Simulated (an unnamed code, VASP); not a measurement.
**Mg2O: VASP beside the unnamed code**

```
CELL_PARAMETERS angstrom
4.43671 0.00000 0.00000
-2.21836 3.84231 0.00000
0.00000 0.00000 3.02199
ATOMIC_POSITIONS crystal
Mg 0.33333 0.66667 0.50000
Mg 0.66667 0.33333 0.50000
O 0.00000 0.00000 0.00000
```

Change from the starting cell: species swapped into the TiB2 type (P6/mmm, No. 191).

Alike in both runs: functional PBE; k mesh 7 × 7 × 5; occupations gaussian, width 0.2 eV; no spin polarisation.

The unnamed code relaxed the structure, and its values are those at the end. VASP's run is a single point on that final structure, the one shown.

|  | VASP | unnamed code |
| --- | --- | --- |
| version | VASP 6.6.1 | unnamed code |
| potentials or method | VASP PAW PBE potentials, release 64 (Mg, O) | scalar-relativistic, plane waves, PAW |
| plane-wave cutoff (eV) | 600 | 420 |
| valence electrons in the cell | 10 | 26 |

The unnamed code gave:

| Quantity | Value |
| --- | --- |
| gap on the k mesh at the Fermi level (eV) | none |
| pressure (GPa) | 0.1 |

**Question.** Estimate VASP's values.

**Answer.** gap on the k mesh at the Fermi level (eV): none; pressure (GPa): -0.1.

A gap of «none» marks a metal or a gap that the smearing closes. The functional is the same, so the differences come from potentials, cutoffs and numerics. VASP's potentials hold 10 valence electrons a cell and the unnamed code's 26, so a difference there can come from the potentials and not from the codes.

The k mesh is coarse, so the values compare programs but aren't converged.

Time and hardware:

|  | VASP | unnamed code |
| --- | --- | --- |
| wall time | not given | 35 s |
| run on | 1 core | 1 thread |
| processor | Intel Xeon 8259CL | Intel Xeon at 2.5 GHz (Skylake/Cascade Lake) |
| launch command | `mpirun -np 1 vasp_std > vasp.out` | `dft run input.yaml --threads 1 --pin off --max-ram 2560MiB --backend cpu --events-out ev --progress --plain --runs-dir out` |

Each time is that of a single run on a shared host, so it is rough. The unnamed code's time covers its whole relaxation, of 12 steps. The unnamed code was a development build. These times show the scale of the cost.
